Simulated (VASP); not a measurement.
# HfO2 (Fm-3m) in VASP: notebook

HfO2 is run at these levels: PBE; tasks: single point, relaxation of cell and atoms.

All numbers are computed with VASP 6.6.1; they aren't measurements. Logs are shortened: lines on timing, memory, paths and dates and some standing lists are left out, and cuts for length are marked.

**1. The cell of the first run**

It takes space group Fm-3m (No. 225, cubic). Conventional cell: a = 5.098 Å, b = 5.098 Å, c = 5.098 Å, α = 90.00°, β = 90.00°, γ = 90.00°. Within 2.9 Å of Hf (site symmetry m-3m) lie 8 O at 2.21 Å. O (site symmetry -43m) has 4 Hf at 2.21 Å and 6 O at 2.55 Å within 2.9 Å.

**2. Single point, PBE**

Input file INCAR:

```
SYSTEM = HfO2
PREC = Accurate ; ENCUT = 520
EDIFF = 1E-6 ; ISMEAR = 0
SIGMA = 0.02 ; LREAL = .False.
LASPH = .True. ; NELM = 100
ALGO = Normal ; ISIF = 2
LWAVE = .False. ; LCHARG = .False.
GGA = PE ; NBANDS = 18
```

Input file KPOINTS:

```
Automatic mesh
0
Gamma
  6 6 6
  0 0 0
```

Input file POSCAR:

```
HfO2
1.0
    3.6045126819      0.0000000000      0.0000000000
    1.8022563410      3.1215995508      0.0000000000
    1.8022563410      1.0405331836      2.9430722807
Hf O
1 2
Direct
    0.0000000000      0.0000000000      0.0000000000
    0.2500000000      0.2500000000      0.2500000000
    0.7500000000      0.7500000000      0.7500000000
```

Potentials or basis: VASP PAW PBE potentials, release 64 (Hf_pv, O).

Command:

```sh
$ cat potpaw_PBE.64/Hf_pv/POTCAR potpaw_PBE.64/O/POTCAR > POTCAR
$ mpirun -np 1 vasp_std > vasp.out
```

OUTCAR:

```text
SYSTEM = HfO2
   PREC = Accurate
   ENCUT = 520
   EDIFF = 1E-6
   ISMEAR = 0
   LREAL = .False.
   LASPH = .True.
   NELM = 100
   ISIF = 2
   GGA = PE

 ion  position               nearest neighbor table
   1  0.000  0.000  0.000-   3 2.21   2 2.21   2 2.21   3 2.21   3 2.21   2 2.21   3 2.21   2 2.21

   2  0.250  0.250  0.250-   1 2.21   1 2.21   1 2.21   1 2.21
   3  0.750  0.750  0.750-   1 2.21   1 2.21   1 2.21   1 2.21

  LATTYP: Found a face centered cubic cell.
 ALAT       =     5.0975507205

  Lattice vectors:

 A1 = (   3.6045126819,   0.0000000000,   0.0000000000)
 A2 = (   1.8022563410,   3.1215995508,   0.0000000000)
 A3 = (   1.8022563410,   1.0405331836,   2.9430722807)

Analysis of symmetry for initial positions (statically):
=====================================================================
 Subroutine PRICEL returns:
 Original cell was already a primitive cell.

 Routine SETGRP: Setting up the symmetry group for a
 face centered cubic supercell.

 Subroutine GETGRP returns: Found 48 space group operations
 (whereof 48 operations were pure point group operations)
 out of a pool of 48 trial point group operations.

The static configuration has the point symmetry O_h .

Analysis of symmetry for dynamics (positions and initial velocities):
=====================================================================
 Subroutine PRICEL returns:
 Original cell was already a primitive cell.

 Routine SETGRP: Setting up the symmetry group for a
 face centered cubic supercell.

 Subroutine GETGRP returns: Found 48 space group operations
 (whereof 48 operations were pure point group operations)
 out of a pool of 48 trial point group operations.

The dynamic configuration has the point symmetry O_h .

 Subroutine INISYM returns: Found 48 space group operations
 (whereof 48 operations are pure point group operations),
 and found     1 'primitive' translations

----------------------------------------------------------------------------------------

                                     Primitive cell

  volume of cell :      33.1150

  direct lattice vectors                    reciprocal lattice vectors
     3.604512682  0.000000000  0.000000000     0.277430013 -0.160174293 -0.113260329
     1.802256341  3.121599551  0.000000000     0.000000000  0.320348585 -0.113260329
     1.802256341  1.040533184  2.943072281     0.000000000  0.000000000  0.339780986

  length of vectors
     3.604512682  3.604512682  3.604512682     0.339780986  0.339780986  0.339780986

  position of ions in fractional coordinates (direct lattice)
     0.000000000  0.000000000  0.000000000
     0.250000000  0.250000000  0.250000000
     0.750000000  0.750000000  0.750000000

  ion indices of the primitive-cell ions
   primitive index   ion index
                 1           1
                 2           2
                 3           3

----------------------------------------------------------------------------------------

 KPOINTS: Automatic mesh

Automatic generation of k-mesh.
 Grid dimensions read from file:
 generate k-points for:    6    6    6

 Generating k-lattice:

  Cartesian coordinates                     Fractional coordinates (reciprocal lattice)
     0.046238335 -0.026695715 -0.018876721     0.166666667  0.000000000 -0.000000000
     0.000000000  0.053391431 -0.018876721     0.000000000  0.166666667  0.000000000
     0.000000000  0.000000000  0.056630164     0.000000000  0.000000000  0.166666667

  Length of vectors
     0.056630164  0.056630164  0.056630164

  Shift w.r.t. Gamma in fractional coordinates (k-lattice)
     0.000000000  0.000000000  0.000000000

 Subroutine IBZKPT returns following result:
 ===========================================

 Found     16 irreducible k-points:

 Following reciprocal coordinates:
            Coordinates               Weight
  0.000000  0.000000  0.000000      1.000000
  0.166667  0.000000  0.000000      8.000000
  0.333333  0.000000  0.000000      8.000000
  0.500000  0.000000  0.000000      4.000000
  0.166667  0.166667  0.000000      6.000000
  0.333333  0.166667  0.000000     24.000000
[... 8 lines left out ...]
 -0.333333  0.333333  0.166667     24.000000
 -0.333333  0.500000  0.166667     12.000000
   k-points           NKPTS =     16   k-points in BZ     NKDIM =     16   number of bands    NBANDS=     18
   number of dos      NEDOS =    301   number of ions     NIONS =      3
   total plane-waves  NPLWV =  21952
   dimension x,y,z NGX =    28 NGY =   28 NGZ =   28
   dimension x,y,z NGXF=    56 NGYF=   56 NGZF=   56
   ions per type =               1   2
   NGX,Y,Z   is equivalent  to a cutoff of  12.91, 12.91, 12.91 a.u.
   NGXF,Y,Z  is equivalent  to a cutoff of  25.83, 25.83, 25.83 a.u.
 SYSTEM =  HfO2
   PREC   = accura    normal or accurate (medium, high low for compatibility)
   ISTART =      0    job   : 0-new  1-cont  2-samecut
   ICHARG =      2    charge: 1-file 2-atom 10-const
   ISPIN  =      1    spin polarized calculation?
   LNONCOLLINEAR =      F non collinear calculations
   LSORBIT =      F    spin-orbit coupling
   LASPH  =      T    aspherical Exc in radial PAW
   ENCUT  =  520.0 eV  38.22 Ry    6.18 a.u.   6.70  6.70  6.70*2*pi/ulx,y,z
   NELM   =    100;   NELMIN=  2; NELMDL= -5     # of ELM steps
   EDIFF  = 0.1E-05   stopping-criterion for ELM
   LREAL  =      F    real-space projection
   EDIFFG = 0.1E-04   stopping-criterion for IOM
   NSW    =      0    number of steps for IOM
   IBRION =     -1    ionic relax: 0-MD 1-quasi-New 2-CG
   NFREE  =      0    steps in history (QN), initial steepest desc. (CG)
   ISIF   =      2    stress and relaxation
   ISYM   =      2    0-nonsym 1-usesym 2-fastsym
   POTIM  = 0.5000    time-step for ionic-motion
   TEBEG  =    0.0;   TEEND  =   0.0 temperature during run
   PSTRESS=    0.0 pullay stress
   NELECT =      22.0000    total number of electrons
   NUPDOWN=      -1.0000    fix difference up-down
   EMIN   =  10.00;   EMAX   =-10.00  energy-range for DOS
   EFERMI =   0.00;   METHOD = LEGACY
   ISMEAR =     0;   SIGMA  =   0.02  broadening in eV -4-tet -1-fermi 0-gaus
   EFERMI_NEDOS =   21; number of points for ismear=-14 and -15
   IALGO  =     38    algorithm
   IMIX   =      4    mixing-type and parameters
     AMIX     =   0.40;   BMIX     =  1.00
     AMIX_MAG =   1.60;   BMIX_MAG =  1.00
  volume/ion in A,a.u.               =      11.04        74.49
  Fermi-wavevector in a.u.,A,eV,Ry     =   1.428480  2.699436 27.763438  2.040555
  Thomas-Fermi vector in A             =   2.548537
   LORBIT       =      0    0 simple, 1 ext, 2 COOP (PROOUT), +10 PAW based schemes
   GGA     = PE    functional components
   LHFCALC =     F    Hartree Fock is set to
   AEXX    =    0.0000 exact exchange contribution
   IVDW    =     0    specifies the selected vdW correction
   LEPSILON=     F    determine dielectric tensor
   LRPA    =     F    only Hartree local field effects (RPA)
 non-spin polarized calculation
 Gauss-broadening in eV      SIGMA  =   0.02
  energy-cutoff  :      520.00
  volume of cell :       33.11
 maximum number of plane-waves:       911
   NGX = 13   NGY = 13   NGZ = 13

 number of electron      21.9999992 magnetization

 Free energy of the ion-electron system (eV)
  ---------------------------------------------------
  ext. energy  EPLUGINS =         0.00000000
  ---------------------------------------------------
  free energy    TOTEN  =       -30.24327886 eV

  energy without entropy =      -30.24327886  energy(sigma->0) =      -30.24327886

 E-fermi :   4.2546     XC(G=0): -11.7519

 val. band max:        4.1408052827   @ k =   0.5000   0.5000   0.0000
 cond. band min:       7.8981543385   @ k =   0.5000   0.5000   0.0000
 fundamental gap:      3.7573490559
 Fermi energy:         4.2545821813

 k-point     1 :       0.0000    0.0000    0.0000
  band No.  band energies     occupation
      1     -25.6220      2.00000
      2     -25.6220      2.00000
      3     -25.6220      2.00000
      4     -14.4907      2.00000
      5     -11.5382      2.00000
      6      -1.1026      2.00000
[... 10 lines left out ...]
     17      14.3589      0.00000
     18      17.5358      0.00000

 k-point     2 :       0.1667    0.0000    0.0000
  band No.  band energies     occupation
      1     -25.7273      2.00000
      2     -25.6336      2.00000
      3     -25.6336      2.00000
      4     -14.1499      2.00000
      5     -11.8082      2.00000
      6      -0.8494      2.00000
[... 10 lines left out ...]
     17      13.9467      0.00000
     18      17.3175      0.00000

 k-point     3 :       0.3333    0.0000    0.0000
  band No.  band energies     occupation
      1     -25.9269      2.00000
      2     -25.6568      2.00000
      3     -25.6568      2.00000
      4     -13.5062      2.00000
      5     -12.1992      2.00000
      6      -0.3298      2.00000
[... 10 lines left out ...]
     17      13.5750      0.00000
     18      16.1390      0.00000

 k-point     4 :       0.5000    0.0000    0.0000
  band No.  band energies     occupation
      1     -26.0218      2.00000
      2     -25.6683      2.00000
      3     -25.6683      2.00000
      4     -13.2809      2.00000
      5     -12.2451      2.00000
      6      -0.0814      2.00000
[... 10 lines left out ...]
     17      13.3470      0.00000
     18      16.4523      0.00000

 k-point     5 :       0.1667    0.1667    0.0000
  band No.  band energies     occupation
      1     -25.7356      2.00000
      2     -25.6507      2.00000
      3     -25.6507      2.00000
      4     -14.0249      2.00000
      5     -11.9004      2.00000
      6      -0.8103      2.00000
[... 10 lines left out ...]
     17      13.7669      0.00000
     18      17.3148      0.00000

 k-point     6 :       0.3333    0.1667    0.0000
  band No.  band energies     occupation
      1     -25.8801      2.00000
      2     -25.6860      2.00000
      3     -25.6766      2.00000
      4     -13.4364      2.00000
      5     -12.2641      2.00000
      6      -0.4261      2.00000
[... 10 lines left out ...]
     17      13.7535      0.00000
     18      17.0200      0.00000

 k-point     7 :       0.5000    0.1667    0.0000
  band No.  band energies     occupation
      1     -25.9832      2.00000
      2     -25.7337      2.00000
      3     -25.6854      2.00000
      4     -13.0758      2.00000
      5     -12.3692      2.00000
      6      -0.5204      2.00000
[... 10 lines left out ...]
     17      14.4839      0.00000
     18      16.7422      0.00000

 k-point     8 :      -0.3333    0.1667   -0.0000
  band No.  band energies     occupation
      1     -25.9502      2.00000
      2     -25.7446      2.00000
      3     -25.6684      2.00000
      4     -13.1492      2.00000
      5     -12.3655      2.00000
      6      -0.6060      2.00000
[... 10 lines left out ...]
     17      14.5498      0.00000
     18      16.6374      0.00000

 k-point     9 :      -0.1667    0.1667   -0.0000
  band No.  band energies     occupation
      1     -25.8266      2.00000
      2     -25.6923      2.00000
      3     -25.6425      2.00000
      4     -13.6832      2.00000
      5     -12.1192      2.00000
      6      -0.7495      2.00000
[... 10 lines left out ...]
     17      13.7374      0.00000
     18      17.0625      0.00000

 k-point    10 :       0.3333    0.3333    0.0000
  band No.  band energies     occupation
      1     -25.9465      2.00000
      2     -25.7078      2.00000
      3     -25.7078      2.00000
      4     -13.0015      2.00000
      5     -12.5124      2.00000
      6      -1.0885      2.00000
[... 10 lines left out ...]
     17      13.6226      0.00000
     18      17.4891      0.00000

 k-point    11 :       0.5000    0.3333    0.0000
  band No.  band energies     occupation
      1     -25.9909      2.00000
      2     -25.7714      2.00000
      3     -25.7193      2.00000
      4     -12.7188      2.00000
      5     -12.5622      2.00000
      6      -1.6463      2.00000
[... 10 lines left out ...]
     17      15.7583      0.00000
     18      17.4885      0.00000

 k-point    12 :      -0.3333    0.3333   -0.0000
  band No.  band energies     occupation
      1     -25.9058      2.00000
      2     -25.8793      2.00000
      3     -25.6997      2.00000
      4     -12.7725      2.00000
      5     -12.5050      2.00000
      6      -1.1845      2.00000
[... 10 lines left out ...]
     17      16.0231      0.00000
     18      17.3507      0.00000

 k-point    13 :       0.5000    0.5000    0.0000
  band No.  band energies     occupation
      1     -26.0449      2.00000
      2     -25.7362      2.00000
      3     -25.7362      2.00000
      4     -12.7788      2.00000
      5     -12.4172      2.00000
      6      -2.2225      2.00000
[... 10 lines left out ...]
     17      17.1735      0.00000
     18      17.4575      0.00000

 k-point    14 :       0.5000    0.3333    0.1667
  band No.  band energies     occupation
      1     -25.9343      2.00000
      2     -25.7748      2.00000
      3     -25.6953      2.00000
      4     -12.9298      2.00000
      5     -12.5092      2.00000
      6      -0.7478      2.00000
[... 10 lines left out ...]
     17      14.9256      0.00000
     18      17.3445      0.00000

 k-point    15 :      -0.3333    0.3333    0.1667
  band No.  band energies     occupation
      1     -25.9343      2.00000
      2     -25.8385      2.00000
      3     -25.7120      2.00000
      4     -12.7695      2.00000
      5     -12.5083      2.00000
      6      -0.7388      2.00000
[... 10 lines left out ...]
     17      15.8534      0.00000
     18      17.2886      0.00000

 k-point    16 :      -0.3333    0.5000    0.1667
  band No.  band energies     occupation
      1     -25.9699      2.00000
      2     -25.8156      2.00000
      3     -25.7376      2.00000
      4     -12.6850      2.00000
      5     -12.5040      2.00000
      6      -1.6319      2.00000
[... 10 lines left out ...]
     17      17.1046      0.00000
     18      17.4918      0.00000

------------------------ aborting loop because EDIFF is reached ----------------------------------------

  FORCE on cell =-STRESS in cart. coord.  units (eV):
  Direction    XX          YY          ZZ          XY          YZ          ZX
  --------------------------------------------------------------------------------------
  -------------------------------------------------------------------------------------
  Total       -0.7475240     -0.7475240     -0.7475240     -0.0000000      0.0000000     -0.0000000
  in kB      -36.1668781    -36.1668781    -36.1668781     -0.0000000      0.0000000     -0.0000000
  external PRESSURE =     -36.1668781 kB  Pullay stress =       0.0000000 kB

 VOLUME and BASIS-vectors are now :
 -----------------------------------------------------------------------------
  energy-cutoff  :      520.00
  volume of cell :       33.11
      direct lattice vectors                 reciprocal lattice vectors
     3.604512682  0.000000000  0.000000000     0.277430013 -0.160174293 -0.113260329
     1.802256341  3.121599551  0.000000000     0.000000000  0.320348585 -0.113260329
     1.802256341  1.040533184  2.943072281     0.000000000  0.000000000  0.339780986

 POSITION                                       TOTAL-FORCE (eV/Angst)
 -----------------------------------------------------------------------------------
      0.00000      0.00000      0.00000         0.000000      0.000000     -0.000000
      1.80226      1.04053      0.73577         0.000000      0.000000      0.000000
      5.40677      3.12160      2.20730        -0.000000     -0.000000     -0.000000
 -----------------------------------------------------------------------------------
    total drift:                                0.000000      0.000000     -0.000000

  FREE ENERGIE OF THE ION-ELECTRON SYSTEM (eV)
  ---------------------------------------------------
  free  energy   TOTEN  =       -30.2432788632 eV

  energy  without entropy=      -30.2432788632  energy(sigma->0) =      -30.24327886
```

Run time: 6.6 s. Hardware: 1 thread of Intel Xeon 6975P-C (Granite Rapids), shared host; peak memory 0.16 GiB.

What came out:

```
Free energy            : -30.2433 eV
Pressure               : -3.6 GPa
Band gap on the k mesh : 3.76 eV
```

Caveat: the cell stands under tension; spin-orbit coupling is left out, which moves the levels of the heavy elements. A k mesh can miss the band edges.

**3. Relaxation of cell and atoms, PBE**

This run uses another cell than the first one, of 11.15 Å³/atom.

Input file INCAR:

```
SYSTEM = HfO2
PREC = Accurate
ENCUT = 600
EDIFF = 1E-7
ISMEAR = 0
SIGMA = 0.02
LREAL = .FALSE.
LASPH = .TRUE.
NELM = 100
ALGO = Normal
ISIF = 3
LWAVE = .FALSE.
LCHARG = .FALSE.
GGA = PE
IBRION = 2
NSW = 60
EDIFFG = -0.01
```

Input file KPOINTS:

```
regular mesh
0
G
  6 6 6
  0 0 0
```

Input file POSCAR:

```
HfO2
1.0
    3.6168510000      0.0000000000      0.0000000000
    1.8084255000      3.1322848477      0.0000000000
    1.8084255000      1.0440949492      2.9531464752
Hf O
1 2
Direct
    0.0000000000      0.0000000000      0.0000000000
    0.2500000000      0.2500000000      0.2500000000
    0.7500000000      0.7500000000      0.7500000000
```

Potentials or basis: VASP PAW PBE potentials, release 64 (Hf_pv, O).

Command:

```sh
$ cat potpaw_PBE.64/Hf_pv/POTCAR potpaw_PBE.64/O/POTCAR > POTCAR
$ mpirun -np 1 vasp_std > vasp.out
```

Wall time 19 s (1 thread of Intel Xeon 6975P-C (Granite Rapids), shared host); peak memory 0.17 GiB.

It converged, with:

- Free energy: -30.2561 eV
- Relaxed volume: 10.87 Å³/atom
- Relaxed cell: a = 3.586 Å, b = 3.586 Å, c = 3.586 Å, α = 60.00°, β = 60.00°, γ = 60.00°
- Space group after relaxing (to 0.1 Å): Fm-3m (No. 225)
- Energy gained by relaxing: 5.7 meV/atom
- Ionic steps: 3
- Pressure after relaxing: 0.0 GPa
- Band gap on the k mesh: 3.80 eV

The path:
| step | energy change (eV) | largest force (eV/Å) | pressure (GPa) | volume (Å³) |
| --- | --- | --- | --- | --- |
| 1 | 0.0000 | 0.0000 | -6.24 | 33.46 |
| 2 | 0.0194 | 0.0000 | 10.19 | 31.40 |
| 3 | -0.0172 | 0.0000 | -0.05 | 32.60 |

Final structure:
```xyz
3
Lattice="3.5857 0.0000 0.0000 1.7928 3.1053 0.0000 1.7928 1.0351 2.9277" Properties=species:S:1:pos:R:3 pbc="T T T"
Hf    0.0000    0.0000    0.0000
O     1.7928    1.0351    0.7319
O     5.3785    3.1053    2.1958
```

Levels at points of the mesh, in eV from the valence-band top:
```
           k point  band 7  band 8  band 9  band 10  band 11  band 12  band 13  band 14  band 15
(0.00, 0.00, 0.00)   -5.34   -5.34   -0.61    -0.61    -0.61     3.88     3.88     5.83    10.42
(0.50, 0.00, 0.00)   -4.30   -3.04   -2.73    -1.83    -1.83     4.61     4.61     6.98     9.07
(0.50, 0.50, 0.00)   -3.46   -3.46   -1.53    -1.53     0.00     3.80     5.50     6.63     8.16
```

Caveat: spin-orbit coupling is left out, which moves the levels of the heavy elements. PBE gaps usually lie below the measured ones, often by a third to a half.
